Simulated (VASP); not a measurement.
# HfN in VASP: a series of runs

HfN is run at these levels: PBEsol; tasks: single point.

Program: VASP 6.6.1. These are calculated values, not measurements. Logs are shortened: lines on timing, memory, paths and dates and some standing lists are left out, and cuts for length are marked.

### Step 1. The cell of the first run

The structure is cubic, space group Fm-3m (No. 225). The conventional cell has a = 4.382 Å, b = 4.382 Å, c = 4.382 Å, α = 90.00°, β = 90.00°, γ = 90.00°. Hf (site symmetry m-3m) has 6 N at 2.19 Å within 2.9 Å. Within 2.9 Å of N (site symmetry m-3m) lie 6 Hf at 2.19 Å.

### Step 2. Single point, PBEsol (strain -0.030 along x and y, -0.030 along z)

File INCAR:

```
SYSTEM = HfN
ALGO = Normal
EDIFF = 1E-6
ENCUT = 600
GGA = PS
GGA_COMPAT = .FALSE.
ISIF = 2
ISMEAR = 0
LASPH = .TRUE.
LCHARG = .TRUE.
LELF = .TRUE.
LREAL = .FALSE.
LVHAR = .TRUE.
LWAVE = .FALSE.
NBANDS = 14
NELM = 120
PREC = Accurate
SIGMA = 0.15
```

File KPOINTS:

```
k-points
0
G
  18 18 18
  0 0 0
```

File POSCAR:

```
HfN
1.0
    0.0000000000      2.1912300000      2.1912300000
    2.1912300000      0.0000000000      2.1912300000
    2.1912300000      2.1912300000      0.0000000000
Hf N
1 1
Direct
    0.0000000000      0.0000000000      0.0000000000
    0.5000000000      0.5000000000      0.5000000000
```

Potentials or basis: VASP PAW PBE potentials, release 64 (Hf_pv, N).

Command:

```bash
$ cat potpaw_PBE.64/Hf_pv/POTCAR potpaw_PBE.64/N/POTCAR > POTCAR
$ mpirun -np 1 vasp_std > vasp.out
```

OUTCAR:

```text
SYSTEM = HfN
   EDIFF = 1E-6
   ENCUT = 600
   GGA = PS
   ISIF = 2
   ISMEAR = 0
   LASPH = .TRUE.
   LREAL = .FALSE.
   NELM = 120
   PREC = Accurate

 ion  position               nearest neighbor table
   1  0.000  0.000  0.000-   2 2.19   2 2.19   2 2.19   2 2.19   2 2.19   2 2.19
   2  0.500  0.500  0.500-   1 2.19   1 2.19   1 2.19   1 2.19   1 2.19   1 2.19

  LATTYP: Found a face centered cubic cell.
 ALAT       =     4.3824600000

  Lattice vectors:

 A1 = (   0.0000000000,   2.1912300000,   2.1912300000)
 A2 = (   2.1912300000,   0.0000000000,   2.1912300000)
 A3 = (   2.1912300000,   2.1912300000,   0.0000000000)

Analysis of symmetry for initial positions (statically):
=====================================================================
 Subroutine PRICEL returns:
 Original cell was already a primitive cell.

 Routine SETGRP: Setting up the symmetry group for a
 face centered cubic supercell.

 Subroutine GETGRP returns: Found 48 space group operations
 (whereof 48 operations were pure point group operations)
 out of a pool of 48 trial point group operations.

The static configuration has the point symmetry O_h .

Analysis of symmetry for dynamics (positions and initial velocities):
=====================================================================
 Subroutine PRICEL returns:
 Original cell was already a primitive cell.

 Routine SETGRP: Setting up the symmetry group for a
 face centered cubic supercell.

 Subroutine GETGRP returns: Found 48 space group operations
 (whereof 48 operations were pure point group operations)
 out of a pool of 48 trial point group operations.

The dynamic configuration has the point symmetry O_h .

 Subroutine INISYM returns: Found 48 space group operations
 (whereof 48 operations are pure point group operations),
 and found     1 'primitive' translations

----------------------------------------------------------------------------------------

                                     Primitive cell

  volume of cell :      21.0423

  direct lattice vectors                    reciprocal lattice vectors
     0.000000000  2.191230000  2.191230000    -0.228182345  0.228182345  0.228182345
     2.191230000  0.000000000  2.191230000     0.228182345 -0.228182345  0.228182345
     2.191230000  2.191230000  0.000000000     0.228182345  0.228182345 -0.228182345

  length of vectors
     3.098867184  3.098867184  3.098867184     0.395223415  0.395223415  0.395223415

  position of ions in fractional coordinates (direct lattice)
     0.000000000  0.000000000  0.000000000
     0.500000000  0.500000000  0.500000000

  ion indices of the primitive-cell ions
   primitive index   ion index
                 1           1
                 2           2

----------------------------------------------------------------------------------------

 KPOINTS: k-points

Automatic generation of k-mesh.
 Grid dimensions read from file:
 generate k-points for:   18   18   18

 Generating k-lattice:

  Cartesian coordinates                     Fractional coordinates (reciprocal lattice)
    -0.012676797  0.012676797  0.012676797     0.055555556  0.000000000  0.000000000
     0.012676797 -0.012676797  0.012676797     0.000000000  0.055555556  0.000000000
     0.012676797  0.012676797 -0.012676797     0.000000000  0.000000000  0.055555556

  Length of vectors
     0.021956856  0.021956856  0.021956856

  Shift w.r.t. Gamma in fractional coordinates (k-lattice)
     0.000000000  0.000000000  0.000000000

 Subroutine IBZKPT returns following result:
 ===========================================

 Found    195 irreducible k-points:

 Following reciprocal coordinates:
            Coordinates               Weight
  0.000000  0.000000  0.000000      1.000000
  0.055556  0.000000  0.000000      8.000000
  0.111111  0.000000  0.000000      8.000000
  0.166667  0.000000  0.000000      8.000000
  0.222222  0.000000  0.000000      8.000000
  0.277778  0.000000  0.000000      8.000000
[... 16 lines left out ...]
 -0.277778  0.055556  0.000000     24.000000
 -0.222222  0.055556  0.000000     24.000000
 [... further k-points ...]
   k-points           NKPTS =    195   k-points in BZ     NKDIM =    195   number of bands    NBANDS=     14
   number of dos      NEDOS =    301   number of ions     NIONS =      2
   total plane-waves  NPLWV =  21952
   dimension x,y,z NGX =    28 NGY =   28 NGZ =   28
   dimension x,y,z NGXF=    56 NGYF=   56 NGZF=   56
   ions per type =               1   1
   NGX,Y,Z   is equivalent  to a cutoff of  15.02, 15.02, 15.02 a.u.
   NGXF,Y,Z  is equivalent  to a cutoff of  30.04, 30.04, 30.04 a.u.
 SYSTEM =  HfN
   PREC   = accura    normal or accurate (medium, high low for compatibility)
   ISTART =      0    job   : 0-new  1-cont  2-samecut
   ICHARG =      2    charge: 1-file 2-atom 10-const
   ISPIN  =      1    spin polarized calculation?
   LNONCOLLINEAR =      F non collinear calculations
   LSORBIT =      F    spin-orbit coupling
   LASPH  =      T    aspherical Exc in radial PAW
   ENCUT  =  600.0 eV  44.10 Ry    6.64 a.u.   6.19  6.19  6.19*2*pi/ulx,y,z
   NELM   =    120;   NELMIN=  2; NELMDL= -5     # of ELM steps
   EDIFF  = 0.1E-05   stopping-criterion for ELM
   LREAL  =      F    real-space projection
[... 7 lines left out ...]
   TEBEG  =    0.0;   TEEND  =   0.0 temperature during run
   PSTRESS=    0.0 pullay stress
   NELECT =      15.0000    total number of electrons
   NUPDOWN=      -1.0000    fix difference up-down
   EMIN   =  10.00;   EMAX   =-10.00  energy-range for DOS
   EFERMI =   0.00;   METHOD = LEGACY
   ISMEAR =     0;   SIGMA  =   0.15  broadening in eV -4-tet -1-fermi 0-gaus
   EFERMI_NEDOS =   21; number of points for ismear=-14 and -15
   IALGO  =     38    algorithm
   IMIX   =      4    mixing-type and parameters
     AMIX     =   0.40;   BMIX     =  1.00
     AMIX_MAG =   1.60;   BMIX_MAG =  1.00
  volume/ion in A,a.u.               =      10.52        71.00
  Fermi-wavevector in a.u.,A,eV,Ry     =   1.462426  2.763585 29.098649  2.138690
  Thomas-Fermi vector in A             =   2.578641
   LORBIT       =      0    0 simple, 1 ext, 2 COOP (PROOUT), +10 PAW based schemes
   GGA     = PS    functional components
   LHFCALC =     F    Hartree Fock is set to
   AEXX    =    0.0000 exact exchange contribution
   IVDW    =     0    specifies the selected vdW correction
   LEPSILON=     F    determine dielectric tensor
   LRPA    =     F    only Hartree local field effects (RPA)
 non-spin polarized calculation
 Gauss-broadening in eV      SIGMA  =   0.15
  energy-cutoff  :      600.00
  volume of cell :       21.04
 maximum number of plane-waves:       725
 NGX is ok and might be reduce to    28

 number of electron      14.9999999 magnetization

 Free energy of the ion-electron system (eV)
  ---------------------------------------------------
  ext. energy  EPLUGINS =         0.00000000
  ---------------------------------------------------
  free energy    TOTEN  =       -22.88044093 eV

  energy without entropy =      -22.87389634  energy(sigma->0) =      -22.87716864

 E-fermi :   9.0164     XC(G=0): -13.3785

 val. band max:        9.0088076431   @ k =  -0.1111   0.0556   0.0000
 cond. band min:       9.0430832528   @ k =   0.1111   0.0000   0.0000
 fundamental gap:      0.0342756096
 Fermi energy:         9.0164022331

 k-point     1 :       0.0000    0.0000    0.0000
  band No.  band energies     occupation
      1     -21.6625      2.00000
      2     -21.6625      2.00000
      3     -21.6625      2.00000
      4      -8.9491      2.00000
      5       5.9482      2.00000
      6       5.9482      2.00000
      7       5.9482      2.00000
      8       8.5972      1.99992
      9       8.5972      1.99992
     10       8.5972      1.99992
     11      11.1997      0.00000
     12      11.1997      0.00000
     13      11.7703      0.00000
     14      18.7921      0.00000

 k-point     2 :       0.0556    0.0000    0.0000
  band No.  band energies     occupation
      1     -21.7094      2.00000
      2     -21.6660      2.00000
      3     -21.6660      2.00000
      4      -8.8595      2.00000
      5       5.6016      2.00000
      6       5.7267      2.00000
      7       5.7267      2.00000
      8       8.7112      1.99599
      9       8.7198      1.99484
     10       8.7198      1.99484
     11      11.4814      0.00000
     12      11.4814      0.00000
     13      11.9953      0.00000
     14      19.0667      0.00000

 k-point     3 :       0.1111    0.0000    0.0000
  band No.  band energies     occupation
      1     -21.8419      2.00000
      2     -21.6761      2.00000
      3     -21.6761      2.00000
      4      -8.6010      2.00000
      5       4.7897      2.00000
      6       5.1993      2.00000
      7       5.1993      2.00000
      8       8.9245      1.61372
      9       9.0431      0.80139
     10       9.0431      0.80139
     11      12.2265      0.00000
     12      12.2265      0.00000
     13      12.5939      0.00000
     14      19.8448      0.00000

 k-point     4 :       0.1667    0.0000    0.0000
  band No.  band energies     occupation
      1     -22.0377      2.00000
      2     -21.6915      2.00000
      3     -21.6915      2.00000
      4      -8.2022      2.00000
      5       3.8027      2.00000
      6       4.5691      2.00000
      7       4.5691      2.00000
      8       9.1654      0.16022
      9       9.5230      0.00000
     10       9.5230      0.00000
     11      13.2534      0.00000
     12      13.2534      0.00000
     13      13.3951      0.00000
     14      20.9932      0.00000

 k-point     5 :       0.2222    0.0000    0.0000
  band No.  band energies     occupation
      1     -22.2672      2.00000
      2     -21.7103      2.00000
      3     -21.7103      2.00000
      4      -7.7029      2.00000
      5       2.7883      2.00000
      6       3.9535      2.00000
      7       3.9535      2.00000
      8       9.4848      0.00001
      9      10.1411      0.00000
     10      10.1411      0.00000
     11      14.2258      0.00000
[... 276 lines left out ...]
 k-point    22 :      -0.3333    0.0556    0.0000
  band No.  band energies     occupation
      1     -22.7608      2.00000
      2     -21.8001      2.00000
      3     -21.7420      2.00000
      4      -6.4255      2.00000
      5       0.7094      2.00000
      6       2.7444      2.00000
      7       3.0332      2.00000
      8      10.6061      0.00000
      9      11.5785      0.00000
     10      12.5581      0.00000
     11      15.1489      0.00000
     12      16.7268      0.00000
     13      17.7353      0.00000
     14      21.6784      0.00000

 k-point    23 :      -0.2778    0.0556    0.0000
  band No.  band energies     occupation
      1     -22.5696      2.00000
      2     -21.7847      2.00000
      3     -21.7203      2.00000
      4      -6.9453      2.00000
      5       1.4751      2.00000
      6       3.0961      2.00000
      7       3.4727      2.00000
      8       9.9736      0.00000
      9      10.7824      0.00000
     10      11.8259      0.00000
     11      14.6472      0.00000
     12      15.8678      0.00000
     13      16.6680      0.00000
     14      21.7024      0.00000

 k-point    24 :      -0.2222    0.0556    0.0000
  band No.  band energies     occupation
      1     -22.3486      2.00000
      2     -21.7639      2.00000
      3     -21.6993      2.00000
      4      -7.4848      2.00000
      5       2.3513      2.00000
      6       3.5603      2.00000
      7       4.0058      2.00000
      8       9.5057      0.00000
      9      10.0571      0.00000
     10      11.0530      0.00000
     11      13.7032      0.00000
     12      15.0561      0.00000
     13      15.4893      0.00000
     14      21.7142      0.00000

 [... further k-points ...]

------------------------ aborting loop because EDIFF is reached ----------------------------------------

  FORCE on cell =-STRESS in cart. coord.  units (eV):
  Direction    XX          YY          ZZ          XY          YZ          ZX
  --------------------------------------------------------------------------------------
  -------------------------------------------------------------------------------------
  Total        3.2591439      3.2591439      3.2591439     -0.0000000     -0.0000000      0.0000000
  in kB      248.1534009    248.1534009    248.1534009     -0.0000000     -0.0000000      0.0000000
  external PRESSURE =     248.1534009 kB  Pullay stress =       0.0000000 kB

 VOLUME and BASIS-vectors are now :
 -----------------------------------------------------------------------------
  energy-cutoff  :      600.00
  volume of cell :       21.04
      direct lattice vectors                 reciprocal lattice vectors
     0.000000000  2.191230000  2.191230000    -0.228182345  0.228182345  0.228182345
     2.191230000  0.000000000  2.191230000     0.228182345 -0.228182345  0.228182345
     2.191230000  2.191230000  0.000000000     0.228182345  0.228182345 -0.228182345

 POSITION                                       TOTAL-FORCE (eV/Angst)
 -----------------------------------------------------------------------------------
      0.00000      0.00000      0.00000         0.000000     -0.000000      0.000000
      2.19123      2.19123      2.19123        -0.000000      0.000000     -0.000000
 -----------------------------------------------------------------------------------
    total drift:                                0.000000      0.000000      0.000000

  FREE ENERGIE OF THE ION-ELECTRON SYSTEM (eV)
  ---------------------------------------------------
  free  energy   TOTEN  =       -22.8804409344 eV

  energy  without entropy=      -22.8738963384  energy(sigma->0) =      -22.87716864
```

It took 62 s on 1 thread of Intel Xeon 8259CL, shared host; peak memory 0.22 GiB.

Results:

- Free energy: -22.8804 eV
- Pressure: 24.8 GPa
- Band gap on the k mesh: zero (an odd number of electrons rules out a gap without spin polarisation)

Levels at points of the mesh, in eV from the Fermi level:
| k point | band 5 | band 6 | band 7 | band 8 | band 9 | band 10 | band 11 | band 12 |
| --- | --- | --- | --- | --- | --- | --- | --- | --- |
| (0.00, 0.00, 0.00) | -3.07 | -3.07 | -3.07 | -0.42 | -0.42 | -0.42 | 2.18 | 2.18 |
| (0.50, 0.00, 0.00) | -9.43 | -6.64 | -6.64 | 3.75 | 4.21 | 4.21 | 4.93 | 10.04 |
| (0.50, 0.50, 0.00) | -5.31 | -4.26 | -3.66 | -3.66 | 4.62 | 6.31 | 6.31 | 6.78 |

Caveat: the cell differs from its parent crystal (strain -0.030 along x and y, -0.030 along z); the cell stands under pressure; the PAW data sets were made with another functional, which shifts forces and pressure a little; spin-orbit coupling is left out, which moves the levels of the heavy elements; an odd number of electrons without spin polarisation forces a metal; a magnetic or distorted state may lie lower.

### Step 3. Single point, PBEsol (strain +0.030 along x and y, +0.030 along z)

File INCAR:

```
  PREC = Accurate
  ENCUT = 600
  EDIFF = 1E-6
  ISMEAR = 0
  SIGMA = 0.15
  LREAL = F
  LASPH = T
  NELM = 120
  ALGO = Normal
  ISIF = 2
  LWAVE = F
  LCHARG = F
  GGA = PS
  NBANDS = 14
  GGA_COMPAT = F
```

File KPOINTS:

```
regular mesh
0
Gamma
  18 18 18
```

File POSCAR:

```
HfN
1.0
    0.0000000000      2.3267700000      2.3267700000
    2.3267700000      0.0000000000      2.3267700000
    2.3267700000      2.3267700000      0.0000000000
Hf N
1 1
Direct
    0.0000000000      0.0000000000      0.0000000000
    0.5000000000      0.5000000000      0.5000000000
```

Potentials or basis: VASP PAW PBE potentials, release 64 (Hf_pv, N).

Command:

```bash
$ cat potpaw_PBE.64/Hf_pv/POTCAR potpaw_PBE.64/N/POTCAR > POTCAR
$ mpirun -np 1 vasp_std > vasp.out
```

Wall time 60 s (1 thread of Intel Xeon 8259CL, shared host); peak memory 0.23 GiB.

The run converged. Its results:

- Free energy: -22.7820 eV
- Pressure: -24.9 GPa
- Band gap on the k mesh: zero (an odd number of electrons rules out a gap without spin polarisation)

Levels at points of the mesh, in eV from the Fermi level:
| k point | band 4 | band 5 | band 6 | band 7 | band 8 | band 9 | band 10 | band 11 | band 12 | band 13 |
| --- | --- | --- | --- | --- | --- | --- | --- | --- | --- | --- |
| (0.00, 0.00, 0.00) | -16.89 | -2.86 | -2.86 | -2.86 | -0.31 | -0.31 | -0.31 | 1.03 | 1.75 | 1.75 |
| (0.50, 0.00, 0.00) | -14.59 | -8.37 | -5.72 | -5.72 | 2.92 | 3.30 | 3.30 | 3.97 | 7.87 | 7.87 |
| (0.50, 0.50, 0.00) | -15.82 | -5.34 | -3.57 | -3.57 | -3.44 | 3.65 | 4.64 | 4.90 | 4.90 | 6.87 |

Caveat: the cell differs from its parent crystal (strain +0.030 along x and y, +0.030 along z); the cell stands under tension; the PAW data sets were made with another functional, which shifts forces and pressure a little; spin-orbit coupling is left out, which moves the levels of the heavy elements; an odd number of electrons without spin polarisation forces a metal; a magnetic or distorted state may lie lower.

(Continued in part 2 of 3.)

The gap in the log of VASP goes by the Fermi energy; the results here count the filled bands.